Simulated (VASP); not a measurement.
Set up this calculation in VASP 6.6.1, as the native input.

* Task: single point
* Functional: PBEsol
* Potentials or basis: VASP PAW PBE potentials, release 64 (Y_sv, N)
* Cutoff: 600 eV
* k mesh: 10 × 10 × 10
* Occupations: gaussian, width 0.01 eV
* Spin: non-collinear spin, zero start, spin-orbit coupling
* Starting moments: [[0.0, 0.0, 0.0], [0.0, 0.0, 0.0]] μB
* Dipole correction: no
* Further INCAR settings: ALGO = Normal; EDIFF = 1e-06; NBANDS = 28

The structure of YN lies in POSCAR:

```
YN
1.0
    0.0000000000      2.4526188226      2.4169883819
    2.4526188226      0.0000000000      2.4169883819
    2.4526188226      2.4526188226      0.0000000000
Y N
1 1
Direct
    0.0000000000      0.0000000000      0.0000000000
    0.5000000000      0.5000000000      0.5000000000
```

The input as run:

INCAR

```
  PREC = Accurate
  ENCUT = 600
  EDIFF = 1E-6
  ISMEAR = 0
  SIGMA = 0.01
  LREAL = False
  LASPH = True
  NELM = 200
  ALGO = Normal
  ISIF = 2
  LWAVE = False
  LCHARG = False
  MAGMOM = 0 0 0 0 0 0
  LORBIT = 11
  LSORBIT = True
  GGA_COMPAT = False
  LORBMOM = True
  LMAXMIX = 4
  GGA = PS
  NBANDS = 28
```

KPOINTS

```
Automatic mesh
0
Gamma
  10 10 10
```

Potentials or basis: VASP PAW PBE potentials, release 64 (Y_sv, N).

The run is started by

```sh
$ cat potpaw_PBE.64/Y_sv/POTCAR potpaw_PBE.64/N/POTCAR > POTCAR
$ mpirun -np 1 vasp_ncl > vasp.out
```

Results of the run:

```yaml
Pressure: -2.7 GPa
Net_moment: 0.00 μB per cell
Valence_electrons_inside_the_program's_atomic_spheres: Y 9.93; N 3.63
```

Caveat: the PAW data sets were made with another functional, which shifts forces and pressure a little.

Wall time 3.4 min on 1 thread of Oxide Virtual Turin-like Processor (shared host), peak memory 0.32 GiB.
